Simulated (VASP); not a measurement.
# WS2 (v_n3.pb): single point with PBEsol+D4

WS2 (v_n3.pb), a slab with vacuum:

```
S W
1.0
     3.13074    0.00000    0.00000
    -1.56537    2.71130    0.00000
     0.00000    0.00000   25.01524
S W
2 1
Direct
  0.33333 0.66667 0.54614
  0.33333 0.66667 0.67561
  0.66667 0.33333 0.61355
```

```json
{
  "Program": "VASP 6.6.1",
  "Task": "single point",
  "Functional": "PBEsol",
  "Dispersion": "D4",
  "Potentials or basis": "VASP PAW PBE potentials, release 64 (S, W_sv)",
  "Cutoff": "400 eV",
  "k mesh": "12 × 12 × 1",
  "Occupations": "gaussian, width 0.04 eV",
  "Spin": "no spin polarisation",
  "Dipole correction": "yes",
  "Further INCAR settings": "ALGO = Normal; EDIFF = 1e-06; NBANDS = 20; NELMDL = -8"
}
```

The largest force is 2.031 eV/Å and the band gap on the k mesh is 1.78 eV, indirect (least direct gap 2.13 eV). The dispersion energy per atom is -0.174 eV.

Forces in eV/Å, atoms in the order of the input:
```
S    0.000  0.000  1.863
S    0.000  0.000  0.168
W    0.000  0.000 -2.031
```

Levels at points of the mesh, in eV from the valence-band top:
| k point | band 9 | band 10 | band 11 | band 12 | band 13 | band 14 | band 15 | band 16 | band 17 | band 18 |
| --- | --- | --- | --- | --- | --- | --- | --- | --- | --- | --- |
| (0.00, 0.00, 0.00) | -2.63 | -2.41 | -1.26 | -1.26 | -0.32 | 2.81 | 2.81 | 3.24 | 3.24 | 5.06 |
| (0.50, 0.00, 0.00) | -4.45 | -3.25 | -2.35 | -0.98 | -0.98 | 3.11 | 3.31 | 3.96 | 4.65 | 5.26 |

Run time: 58 s on 1 thread of Intel(R) Xeon(R) Platinum 8488C (Sapphire Rapids) (shared host), peak memory 0.24 GiB.

Caveat: the PAW data sets were made with another functional, which shifts forces and pressure a little; spin-orbit coupling is left out, which moves the levels of the heavy elements.
